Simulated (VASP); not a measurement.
Cs: single point with r2SCAN

The system is Cs.

```xyz
1
Lattice="-3.0225 3.0225 3.0225 3.0225 -3.0225 3.0225 3.0225 3.0225 -3.0225" Properties=species:S:1:pos:R:3 pbc="T T T"
Cs    0.0000    0.0000    0.0000
```

* Program: VASP 6.6.1
* Task: single point
* Functional: r2SCAN
* Potentials or basis: VASP PAW PBE potentials, release 64 (Cs_sv)
* Cutoff: 550 eV
* k mesh: 4 × 4 × 4
* Occupations: gaussian, width 0.1 eV
* Spin: no spin polarisation
* Dipole correction: no
* Further INCAR settings: ALGO = Normal; EDIFF = 1e-06; NBANDS = 10

- Pressure: 0.3 GPa
- Band gap on the k mesh: zero (an odd number of electrons rules out a gap without spin polarisation)

Levels at points of the mesh, in eV from the Fermi level:
```
           k point  band 1  band 2  band 3  band 4  band 5  band 6  band 7  band 8
(0.00, 0.00, 0.00)  -24.80  -11.16  -11.16  -11.16   -1.84    2.80    2.80    2.80
(0.50, 0.00, 0.00)  -24.79  -11.32  -11.21  -11.16    0.05    0.82    1.81    3.62
(0.50, 0.50, 0.50)  -24.79  -11.27  -11.27  -11.27    0.57    0.57    3.35    3.35
```

Run time: 47 s on 1 thread of Intel Xeon 8481C, on a shared host, peak memory 0.25 GiB.

Caveat: the k points lie up to 0.37 Å⁻¹ apart, too coarse for converged energies and pressures of a metal; the PAW data sets were made with another functional, which shifts forces and pressure a little; spin-orbit coupling is left out, which moves the levels of the heavy elements.
